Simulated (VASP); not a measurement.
# Al2Ni (P1) in VASP: relaxation of cell and atoms with PBE

Aim: the relaxation of cell and atoms of Al2Ni with PBE.

Program: VASP 6.6.1. These are calculated values, not measurements. Logs are shortened: lines on timing, memory, paths and dates and some standing lists are left out, and cuts for length are marked.

**1. The cell of the first run**

The typed cell holds 6 atoms: a = 2.829 Å, b = 4.869 Å, c = 6.201 Å, α = 88.87°, β = 89.13°, γ = 91.90°.

**2. Relaxation of cell and atoms, PBE**

Input file INCAR:

```
PREC     = Accurate       # precision mode
ENCUT    = 600            # plane-wave cutoff, eV
EDIFF    = 1E-6           # SCF threshold, eV
ISMEAR   = 0              # smearing method
SIGMA    = 0.2            # smearing width, eV
LREAL    = False          # projectors in reciprocal space
LASPH    = True           # aspherical terms in the spheres
NELM     = 80             # most SCF steps
ALGO     = Fast           # electronic algorithm
ISIF     = 3              # what is computed and relaxed
LWAVE    = False          # write WAVECAR
LCHARG   = False          # write CHGCAR
GGA      = PE             # functional
IBRION   = 2              # ionic algorithm
NSW      = 80             # ionic steps
EDIFFG   = -0.025         # ionic threshold
```

Input file KPOINTS:

```
regular mesh
0
Gamma
  8 4 4
```

Input file POSCAR:

```
Al2Ni
1.0
    2.8284915524     -0.0468869133      0.0217220894
   -0.0812105160      4.8677998741      0.0487892815
    0.0471374777      0.0611263605      6.2009999268
Al Ni
4 2
Direct
    1.0017763087      0.3420137262      0.6965285161
    0.5266751987      0.8256355087      0.6841326751
    0.4999364327      0.1697831598      0.3024088763
    0.9606058842      0.6677772289      0.3322164693
    1.0120172055      0.0016320467     -0.0009734634
    0.4989889701      0.4931583298     -0.0143130734
```

Potentials or basis: VASP PAW PBE potentials, release 64 (Al, Ni).

Started as:

```bash
cat potpaw_PBE.64/Al/POTCAR potpaw_PBE.64/Ni/POTCAR > POTCAR
mpirun -np 1 vasp_std > vasp.out
```

OUTCAR:

```text
PREC = Accurate
   ENCUT = 600
   EDIFF = 1E-6
   ISMEAR = 0
   LREAL = False
   LASPH = True
   NELM = 80
   ISIF = 3
   GGA = PE
   IBRION = 2
   NSW = 80
   EDIFFG = -0.025

 ion  position               nearest neighbor table
   1  0.002  0.342  0.697-   6 2.41   6 2.41   5 2.48   4 2.74   2 2.74   2 2.75   2 2.81   3 2.95
                             2 2.96   3 2.97
   2  0.527  0.826  0.684-   6 2.45   5 2.55   5 2.59   4 2.63   1 2.74   1 2.75   1 2.81   4 2.83
                             3 2.88   1 2.96
   3  0.500  0.170  0.302-   5 2.49   6 2.49   5 2.52   4 2.73   4 2.81   4 2.84   2 2.88   4 2.91
                             1 2.95   1 2.97
   4  0.961  0.668  0.332-   5 2.60   2 2.63   6 2.67   3 2.73   1 2.74   6 2.78   3 2.81   2 2.83
                             3 2.84   3 2.91
   5  0.012  0.002  0.999-   1 2.48   3 2.49   3 2.52   2 2.55   2 2.59   4 2.60   6 2.72   6 2.83
                             6 2.84   6 2.87
   6  0.499  0.493  0.986-   1 2.41   1 2.41   2 2.45   3 2.49   4 2.67   5 2.72   4 2.78   5 2.83
                             5 2.84   5 2.87

  LATTYP: Found a triclinic cell.
 ALAT       =     7.3409176317
 B/A-ratio  =     0.3853691976
 C/A-ratio  =     0.8447827173
 COS(alpha) =     0.0151142389
 COS(beta)  =     0.0247467842
 COS(gamma) =     0.7487383267

  Lattice vectors:

 A1 = (  -5.5757725888,  -4.7740260475,  -0.0922334603)
 A2 = (  -2.8284915524,   0.0468869133,  -0.0217220894)
 A3 = (  -0.0471374777,  -0.0611263605,  -6.2009999268)

Analysis of symmetry for initial positions (statically):
=====================================================================
 Subroutine PRICEL returns:
 Original cell was already a primitive cell.

 Routine SETGRP: Setting up the symmetry group for a
 triclinic supercell.

 Subroutine GETGRP returns: Found  1 space group operations
 (whereof  1 operations were pure point group operations)
 out of a pool of  2 trial point group operations.

The static configuration has the point symmetry C_1 .

Analysis of symmetry for dynamics (positions and initial velocities):
=====================================================================
 Subroutine PRICEL returns:
 Original cell was already a primitive cell.

 Routine SETGRP: Setting up the symmetry group for a
 triclinic supercell.

 Subroutine GETGRP returns: Found  1 space group operations
 (whereof  1 operations were pure point group operations)
 out of a pool of  2 trial point group operations.

The dynamic configuration has the point symmetry C_1 .

 Subroutine INISYM returns: Found  1 space group operations
 (whereof  1 operations are pure point group operations),
 and found     1 'primitive' translations

----------------------------------------------------------------------------------------

                                     Primitive cell

  volume of cell :      85.3414

  direct lattice vectors                    reciprocal lattice vectors
     2.828491552 -0.046886913  0.021722089     0.353664695  0.005927793 -0.002746848
    -0.081210516  4.867799874  0.048789281     0.003422413  0.205509279 -0.002051824
     0.047137478  0.061126360  6.200999927    -0.001265814 -0.001637706  0.161290080

  length of vectors
     2.828963537  4.868721717  6.201480345     0.353725035  0.205548016  0.161303361

  position of ions in fractional coordinates (direct lattice)
     0.001776309  0.342013726  0.696528516
     0.526675199  0.825635509  0.684132675
     0.499936433  0.169783160  0.302408876
     0.960605884  0.667777229  0.332216469
     0.012017206  0.001632047  0.999026537
     0.498988970  0.493158330  0.985686927

  ion indices of the primitive-cell ions
   primitive index   ion index
                 1           1
                 2           2
                 3           3
                 4           4
                 5           5
                 6           6

----------------------------------------------------------------------------------------

 KPOINTS: regular mesh

Automatic generation of k-mesh.
 Grid dimensions read from file:
 generate k-points for:    8    4    4

 Generating k-lattice:

  Cartesian coordinates                     Fractional coordinates (reciprocal lattice)
     0.044208087  0.000740974 -0.000343356     0.125000000 -0.000000000  0.000000000
     0.000855603  0.051377320 -0.000512956    -0.000000000  0.250000000  0.000000000
    -0.000316454 -0.000409426  0.040322520    -0.000000000 -0.000000000  0.250000000

  Length of vectors
     0.044215629  0.051387004  0.040325840

  Shift w.r.t. Gamma in fractional coordinates (k-lattice)
     0.000000000  0.000000000  0.000000000

 Subroutine IBZKPT returns following result:
 ===========================================

 Found     68 irreducible k-points:

 Following reciprocal coordinates:
            Coordinates               Weight
  0.000000  0.000000  0.000000      1.000000
  0.125000  0.000000  0.000000      2.000000
  0.250000  0.000000  0.000000      2.000000
  0.375000 -0.000000  0.000000      2.000000
  0.500000  0.000000  0.000000      1.000000
  0.000000  0.250000  0.000000      2.000000
[... 16 lines left out ...]
  0.500000  0.000000  0.250000      2.000000
 -0.375000  0.000000  0.250000      2.000000
 [... further k-points ...]
   k-points           NKPTS =     68   k-points in BZ     NKDIM =     68   number of bands    NBANDS=     20
   number of dos      NEDOS =    301   number of ions     NIONS =      6
   total plane-waves  NPLWV =  48000
   dimension x,y,z NGX =    24 NGY =   40 NGZ =   50
   dimension x,y,z NGXF=    48 NGYF=   80 NGZF=  100
   ions per type =               4   2
   NGX,Y,Z   is equivalent  to a cutoff of  14.10, 13.66, 13.40 a.u.
   NGXF,Y,Z  is equivalent  to a cutoff of  28.21, 27.32, 26.81 a.u.
 SYSTEM =  unknown system
   PREC   = accura    normal or accurate (medium, high low for compatibility)
   ISTART =      0    job   : 0-new  1-cont  2-samecut
   ICHARG =      2    charge: 1-file 2-atom 10-const
   ISPIN  =      1    spin polarized calculation?
   LNONCOLLINEAR =      F non collinear calculations
   LSORBIT =      F    spin-orbit coupling
   LASPH  =      T    aspherical Exc in radial PAW
   ENCUT  =  600.0 eV  44.10 Ry    6.64 a.u.   5.65  9.72 12.39*2*pi/ulx,y,z
   NELM   =     80;   NELMIN=  2; NELMDL= -5     # of ELM steps
   EDIFF  = 0.1E-05   stopping-criterion for ELM
   LREAL  =      F    real-space projection
   EDIFFG = -.3E-01   stopping-criterion for IOM
   NSW    =     80    number of steps for IOM
   IBRION =      2    ionic relax: 0-MD 1-quasi-New 2-CG
   NFREE  =      1    steps in history (QN), initial steepest desc. (CG)
   ISIF   =      3    stress and relaxation
   ISYM   =      2    0-nonsym 1-usesym 2-fastsym
   POTIM  = 0.5000    time-step for ionic-motion
   TEBEG  =    0.0;   TEEND  =   0.0 temperature during run
   PSTRESS=    0.0 pullay stress
   NELECT =      32.0000    total number of electrons
   NUPDOWN=      -1.0000    fix difference up-down
   EMIN   =  10.00;   EMAX   =-10.00  energy-range for DOS
   EFERMI =   0.00;   METHOD = LEGACY
   ISMEAR =     0;   SIGMA  =   0.20  broadening in eV -4-tet -1-fermi 0-gaus
   EFERMI_NEDOS =   21; number of points for ismear=-14 and -15
   IALGO  =     68    algorithm
   IMIX   =      4    mixing-type and parameters
     AMIX     =   0.40;   BMIX     =  1.00
     AMIX_MAG =   1.60;   BMIX_MAG =  1.00
  volume/ion in A,a.u.               =      14.22        95.99
  Fermi-wavevector in a.u.,A,eV,Ry     =   1.180515  2.230850 18.961296  1.393616
  Thomas-Fermi vector in A             =   2.316806
   LORBIT       =      0    0 simple, 1 ext, 2 COOP (PROOUT), +10 PAW based schemes
   GGA     = PE    functional components
   LHFCALC =     F    Hartree Fock is set to
   AEXX    =    0.0000 exact exchange contribution
   IVDW    =     0    specifies the selected vdW correction
   LEPSILON=     F    determine dielectric tensor
   LRPA    =     F    only Hartree local field effects (RPA)
 conjugate gradient relaxation of ions
 non-spin polarized calculation
 RMM-DIIS sequential band-by-band and
 Gauss-broadening in eV      SIGMA  =   0.20
  energy-cutoff  :      600.00
  volume of cell :       85.34
 maximum number of plane-waves:      2865
   NGX = 11   NGY = 19   NGZ = 25

--------------------------------------- Ionic step        1  -------------------------------------------

 number of electron      32.0000003 magnetization

 Free energy of the ion-electron system (eV)
  ---------------------------------------------------
  ext. energy  EPLUGINS =         0.00000000
  ---------------------------------------------------
  free energy    TOTEN  =       -27.45662026 eV

  energy without entropy =      -27.39563861  energy(sigma->0) =      -27.42612943

------------------------ aborting loop because EDIFF is reached ----------------------------------------

  FORCE on cell =-STRESS in cart. coord.  units (eV):
  Direction    XX          YY          ZZ          XY          YZ          ZX
  --------------------------------------------------------------------------------------
  -------------------------------------------------------------------------------------
  Total       -1.5246361     -0.0129369     -1.9388010      0.6922129     -0.3770090     -0.3456790
  in kB      -28.6231183     -0.2428737    -36.3985420     12.9954246     -7.0778677     -6.4896878
  external PRESSURE =     -21.7548447 kB  Pullay stress =       0.0000000 kB
[... 101 lines left out ...]
  FREE ENERGIE OF THE ION-ELECTRON SYSTEM (eV)
  ---------------------------------------------------
  free  energy   TOTEN  =       -27.7058416412 eV

  energy  without entropy=      -27.6513409611  energy(sigma->0) =      -27.67859130

[... ionic steps 4 to 22 ...]

--------------------------------------- Ionic step       23  -------------------------------------------

 number of electron      32.0000002 magnetization

------------------------ aborting loop because EDIFF is reached ----------------------------------------
[... 75 lines left out ...]
--------------------------------------- Ionic step       25  -------------------------------------------

 number of electron      32.0000002 magnetization

 Free energy of the ion-electron system (eV)
  ---------------------------------------------------
  ext. energy  EPLUGINS =         0.00000000
  ---------------------------------------------------
  free energy    TOTEN  =       -27.77276931 eV

  energy without entropy =      -27.71723587  energy(sigma->0) =      -27.74500259

 E-fermi :   8.6937     XC(G=0): -11.1494

 val. band max:        8.6929709254   @ k =   0.2500   0.2500   0.5000
 cond. band min:       8.6950418555   @ k =  -0.2500   0.2500   0.5000
 fundamental gap:      0.0020709301
 Fermi energy:         8.6936585170

 k-point     1 :       0.0000    0.0000    0.0000
  band No.  band energies     occupation
      1      -2.2173      2.00000
      2       1.3340      2.00000
      3       2.4038      2.00000
      4       3.2401      2.00000
      5       3.7009      2.00000
      6       4.5680      2.00000
[... 541 lines left out ...]
     19      10.4548      0.00000
     20      11.3360      0.00000

 [... further k-points ...]

------------------------ aborting loop because EDIFF is reached ----------------------------------------

  FORCE on cell =-STRESS in cart. coord.  units (eV):
  Direction    XX          YY          ZZ          XY          YZ          ZX
  --------------------------------------------------------------------------------------
  -------------------------------------------------------------------------------------
  Total        0.0741127      0.0964080      0.0768921     -0.0029916     -0.0026088     -0.0045579
  in kB        1.4210307      1.8485193      1.4743229     -0.0573616     -0.0500211     -0.0873929
  external PRESSURE =       1.5812909 kB  Pullay stress =       0.0000000 kB
[... 21 lines left out ...]
  FREE ENERGIE OF THE ION-ELECTRON SYSTEM (eV)
  ---------------------------------------------------
  free  energy   TOTEN  =       -27.7727693105 eV

  energy  without entropy=      -27.7172358693  energy(sigma->0) =      -27.74500259

 reached required accuracy - stopping structural energy minimisation
```

Wall time 23 min (1 thread of Intel Xeon Platinum 8488C (Sapphire Rapids), shared host); peak memory 0.31 GiB.

What came out:

```yaml
Free_energy: -27.7728 eV
Relaxed_volume: 13.93 Å³/atom
Relaxed_cell: a = 2.757 Å, b = 4.973 Å, c = 6.096 Å, α = 90.20°, β = 89.95°, γ = 89.91°
Space_group_after_relaxing_to_0.1_Å: C2/m (No. 12)
Energy_gained_by_relaxing: 52.7 meV/atom
Ionic_steps: 25
Pressure_after_relaxing: 0.2 GPa
Largest_force_after_relaxing: 0.023 eV/Å
Band_gap_on_the_k_mesh: zero (bands 16 and 17 overlap by 1.21 eV)
```

Forces in eV/Å, atoms in the order of the input:
```
Al  -0.001 -0.008  0.001
Al  -0.015 -0.014 -0.011
Al   0.004  0.010  0.006
Al   0.011  0.013  0.008
Ni   0.001 -0.001  0.000
Ni   0.000  0.000 -0.005
```

Step by step:
| step | energy change (eV) | largest force (eV/Å) | pressure (GPa) | volume (Å³) |
| --- | --- | --- | --- | --- |
| 1 | 0.0000 | 1.4913 | -2.18 | 85.34 |
| 2 | -0.2118 | 0.8501 | 0.71 | 82.97 |
| 3 | -0.2492 | 0.3639 | 3.47 | 81.39 |
| 4 | -0.2923 | 0.3316 | -0.63 | 84.23 |
| 5 | -0.2949 | 0.3083 | 0.24 | 83.66 |
| 6 | -0.3045 | 0.1474 | -0.32 | 83.90 |
| 7 | -0.3065 | 0.1520 | -0.70 | 84.10 |
| 8 | -0.3098 | 0.1345 | 0.36 | 83.30 |
| 9 | -0.3098 | 0.1308 | 0.33 | 83.35 |
| 10 | -0.3126 | 0.0754 | 0.21 | 83.45 |
| 11 | -0.3136 | 0.0706 | 0.22 | 83.55 |
| 12 | -0.3143 | 0.0459 | -0.39 | 83.91 |
| 13 | -0.3143 | 0.0460 | -0.42 | 83.90 |
| 14 | -0.3149 | 0.0365 | -0.30 | 83.87 |
| 15 | -0.3154 | 0.0395 | -0.21 | 83.83 |
| 16 | -0.3155 | 0.0650 | -0.14 | 83.75 |
| 17 | -0.3156 | 0.0534 | -0.18 | 83.78 |
| 18 | -0.3159 | 0.0408 | 0.05 | 83.65 |
| 19 | -0.3160 | 0.0343 | 0.13 | 83.58 |
| 20 | -0.3159 | 0.0306 | 0.33 | 83.43 |
| 21 | -0.3160 | 0.0311 | 0.11 | 83.53 |
| 22 | -0.3160 | 0.0298 | 0.27 | 83.48 |
| 23 | -0.3160 | 0.0291 | 0.33 | 83.51 |
| 24 | -0.3160 | 0.0300 | 0.25 | 83.53 |
| 25 | -0.3161 | 0.0229 | 0.16 | 83.56 |

Final structure:
```
Al Ni
1.0
     2.75677    0.00164    0.00127
     0.00509    4.97264   -0.00940
     0.00242   -0.00967    6.09557
Al Ni
4 2
Direct
  0.00083 0.32714 0.69357
  0.50261 0.82724 0.69399
  0.49894 0.17280 0.30629
  0.99775 0.67276 0.30612
  0.00067 0.00022 0.00009
  0.49921 0.49985 0.99994
```
